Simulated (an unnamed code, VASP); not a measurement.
## Two plane-wave programs on Zn2SiN2

```
Zn Si N
1.0
     2.78778    0.00000    0.00000
    -1.39389    2.41429    0.00000
     0.00000    0.00000   14.78782
Zn Si N
2 1 2
Direct
  0.00000 0.00000 0.82535
  0.00000 0.00000 0.17465
  0.00000 0.00000 0.00000
  0.00000 0.00000 0.46281
  0.00000 0.00000 0.53719
```

Alike in both runs: functional PBE; k mesh 18 × 18 × 4; occupations gaussian, width 0.1 eV; no spin polarisation.

The unnamed code relaxed the structure, and its values are those at the end. VASP's run is a single point on that final structure, the one shown.

|  | VASP | unnamed code |
| --- | --- | --- |
| version | VASP 6.6.1 | unnamed code |
| potentials or method | VASP PAW PBE potentials, release 64 (Zn, Si, N) | scalar-relativistic, plane waves, PAW |
| plane-wave cutoff (eV) | 520 | 420 |
| valence electrons in the cell | 38 | 38 |

```csv
,VASP,unnamed code,unnamed code less VASP
gap on the k mesh at the Fermi level (eV),none,none,-
pressure (GPa),1.0,0.0,-1.04
rms of the force components (eV/Å),0.671,0.003,-0.6673
```

A gap of «none» marks a metal or a gap that the smearing closes.

Noted on VASP's run: the standard files for N, O and F lose accuracy on very short bonds.

Run times:

|  | unnamed code | VASP |
| --- | --- | --- |
| wall time | 237 s | not given |
| run on | 1 thread | 1 core |
| processor | Arm Neoverse V2 | AMD EPYC 9R45 (Zen 5) |
| launch command | `dft run input.yaml --threads 1 --pin off --max-ram 2560MiB --backend cpu --events-out ev --progress --plain --runs-dir out` | `mpirun -np 1 vasp_std > vasp.out` |

Each time is that of a single run on a shared host, so it is rough. The unnamed code's time covers its whole relaxation, of 17 steps. The unnamed code was a development build.
